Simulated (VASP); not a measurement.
# TiH3 in VASP: notebook, part 2 of 2

VASP 6.6.1. The steps go on from the part before.

### Step 5. Single point, PBE

INCAR reads:

```
PREC     = Accurate       # precision mode
ENCUT    = 520            # plane-wave cutoff, eV
EDIFF    = 1E-6           # SCF threshold, eV
ISMEAR   = 0              # smearing method
SIGMA    = 0.2            # smearing width, eV
LREAL    = False          # projectors in reciprocal space
LASPH    = True           # aspherical terms in the spheres
NELM     = 100            # most SCF steps
ALGO     = Normal         # electronic algorithm
ISIF     = 2              # what is computed and relaxed
LWAVE    = False          # write WAVECAR
LCHARG   = False          # write CHGCAR
GGA      = PE             # functional
NBANDS   = 25             # bands
```

KPOINTS reads:

```
Automatic mesh
0
Gamma
  6 6 4
```

POSCAR reads:

```
TiH3
1.0
    3.1687439589      0.0014264807      0.0000150619
   -1.5831046193      2.7407386597     -0.0001291430
    0.0000878844     -0.0002220699      5.5825844256
Ti H
2 6
Direct
    0.3334647155      0.6666522338      0.2496189878
    0.6660755618      0.3330106694      0.7503577091
    0.3333570433      0.6666992097      0.5937834309
    0.3336155610      0.6669379881      0.9060979670
    0.6666892895      0.3333161055      0.4060826426
    0.6668557551      0.3334115472      0.0937664920
   -0.0000498379     -0.0001652504      0.2515506202
   -0.0000080880      0.0001374967      0.7487421504
```

Potentials or basis: VASP PAW PBE potentials, release 64 (Ti_sv, H).

The run is started by

```console
$ cat potpaw_PBE.64/Ti_sv/POTCAR potpaw_PBE.64/H/POTCAR > POTCAR
$ mpirun -np 1 vasp_std > vasp.out
```

OUTCAR:

```text
PREC = Accurate
   ENCUT = 520
   EDIFF = 1E-6
   ISMEAR = 0
   LREAL = False
   LASPH = True
   NELM = 100
   ISIF = 2
   GGA = PE

 ion  position               nearest neighbor table
   1  0.333  0.667  0.250-   7 1.83   7 1.83   7 1.83
   2  0.666  0.333  0.750-   8 1.83   8 1.83   8 1.83
   3  0.333  0.667  0.594-
   4  0.334  0.667  0.906-
   5  0.667  0.333  0.406-
   6  0.667  0.333  0.094-
   7  1.000  1.000  0.252-   1 1.83   1 1.83   1 1.83
   8  1.000  0.000  0.749-   2 1.83   2 1.83   2 1.83

  LATTYP: Found a triclinic cell.
 ALAT       =     3.1651016813
 B/A-ratio  =     1.0007909300
 C/A-ratio  =     1.7637930761
 COS(alpha) =     0.0000625708
 COS(beta)  =     0.0000831219
 COS(gamma) =     0.4992448497

  Lattice vectors:

 A1 = (  -1.5831046193,   2.7407386597,  -0.0001291430)
 A2 = (   1.5856393396,   2.7421651404,  -0.0001140811)
[... 189 lines left out ...]

 val. band max:        7.5195991536   @ k =   0.5000  -0.0000   0.2500
 cond. band min:       7.5467148580   @ k =   0.0000   0.1667   0.2500
 fundamental gap:      0.0271157044
 Fermi energy:         7.5209540283

 k-point     1 :       0.0000    0.0000    0.0000
  band No.  band energies     occupation
      1     -50.0073      2.00000
      2     -49.9813      2.00000
      3     -26.4434      2.00000
      4     -26.2092      2.00000
      5     -26.1409      2.00000
      6     -26.1402      2.00000
[... 661 lines left out ...]
     24      13.5730      0.00000
     25      14.8720      0.00000

 [... further k-points ...]

------------------------ aborting loop because EDIFF is reached ----------------------------------------

  FORCE on cell =-STRESS in cart. coord.  units (eV):
  Direction    XX          YY          ZZ          XY          YZ          ZX
  --------------------------------------------------------------------------------------
  -------------------------------------------------------------------------------------
  Total       -0.0558992     -0.0241076      0.0306706     -0.0127696      0.0010790     -0.0006190
  in kB       -1.8467722     -0.7964557      1.0132826     -0.4218748      0.0356470     -0.0204508
  external PRESSURE =      -0.5433151 kB  Pullay stress =       0.0000000 kB

 VOLUME and BASIS-vectors are now :
 -----------------------------------------------------------------------------
  energy-cutoff  :      520.00
  volume of cell :       48.50
      direct lattice vectors                 reciprocal lattice vectors
     3.168743959  0.001426481  0.000015062     0.315500417  0.182239253  0.000002283
    -1.583104619  2.740738660 -0.000129143    -0.000164210  0.364770292  0.000014513
     0.000087884 -0.000222070  5.582584426    -0.000000855  0.000007947  0.179128505

 POSITION                                       TOTAL-FORCE (eV/Angst)
 -----------------------------------------------------------------------------------
      0.00131      1.82754      1.39344        -0.000222      0.001922     -0.000997
      1.58350      0.91348      4.18890         0.003155      0.001322     -0.002757
      0.00092      1.82759      3.31477        -0.000490     -0.000134      0.007327
      0.00139      1.82818      5.05829        -0.001387     -0.001452     -0.004513
      1.58493      0.91439      2.26696         0.000388      0.000256     -0.004777
      1.58528      0.91472      0.52343        -0.000202     -0.000116      0.006985
      1.58577      2.74166      1.40419        -0.001678     -0.000812     -0.002772
      3.16857      0.00164      4.17993         0.000437     -0.000986      0.001504
 -----------------------------------------------------------------------------------
    total drift:                                0.000025      0.000009     -0.000008

  FREE ENERGIE OF THE ION-ELECTRON SYSTEM (eV)
  ---------------------------------------------------
  free  energy   TOTEN  =       -38.2445610955 eV

  energy  without entropy=      -38.1686237132  energy(sigma->0) =      -38.20659240
```

It took 44 s on 1 thread of AMD EPYC 9R45 (Zen 5), shared host; peak memory 0.18 GiB.

Results:

* Free energy: -38.2446 eV
* Pressure: -0.1 GPa
* Largest force: 0.007 eV/Å
* Band gap on the k mesh: zero (bands 15 and 16 overlap by 1.08 eV)

Forces in eV/Å, atoms in the order of the input:
```
Ti   0.000  0.002 -0.001
Ti   0.003  0.001 -0.003
H    0.000  0.000  0.007
H   -0.001 -0.001 -0.005
H    0.000  0.000 -0.005
H    0.000  0.000  0.007
H   -0.002 -0.001 -0.003
H    0.000 -0.001  0.002
```

Caveat: the k points lie up to 0.38 Å⁻¹ apart, too coarse for converged energies and pressures of a metal.

### Step 6. Summary

| task | cell | k mesh | cutoff (eV) | smearing | gap on the mesh (eV) | pressure (GPa) |
| --- | --- | --- | --- | --- | --- | --- |
| relaxation of cell and atoms | relaxed from a = 3.165, b = 3.165, c = 5.585 Å, angles 90.0, 90.0, 120.0°, 8 atoms, atomic positions A | 12 × 12 × 8 | 600 | fermi-dirac 0.15 eV | none | 0.0 |
| single point | a = 3.165, b = 3.165, c = 5.585 Å, angles 90.0, 90.0, 120.0°, 8 atoms, atomic positions A | 6 × 6 × 4 | 520 | gaussian 0.1 eV | none | -0.1 |
| single point | a = 3.165, b = 3.165, c = 5.585 Å, angles 90.0, 90.0, 120.0°, 8 atoms, atomic positions A | 6 × 6 × 4 | 520 | gaussian 0.2 eV | none | 0.0 |
| single point | a = 3.169, b = 3.165, c = 5.583 Å, angles 90.0, 90.0, 120.0°, 8 atoms, atomic positions B | 6 × 6 × 4 | 520 | gaussian 0.2 eV | none | -0.1 |

Alike in all rows: level PBE; potentials or basis VASP PAW PBE potentials, release 64 (Ti_sv, H); no spin polarisation.

Caveats: some runs use coarse meshes.

Absolute energies hang on the potentials; compare differences alone.

The gap in the log of VASP goes by the Fermi energy; the results here count the filled bands.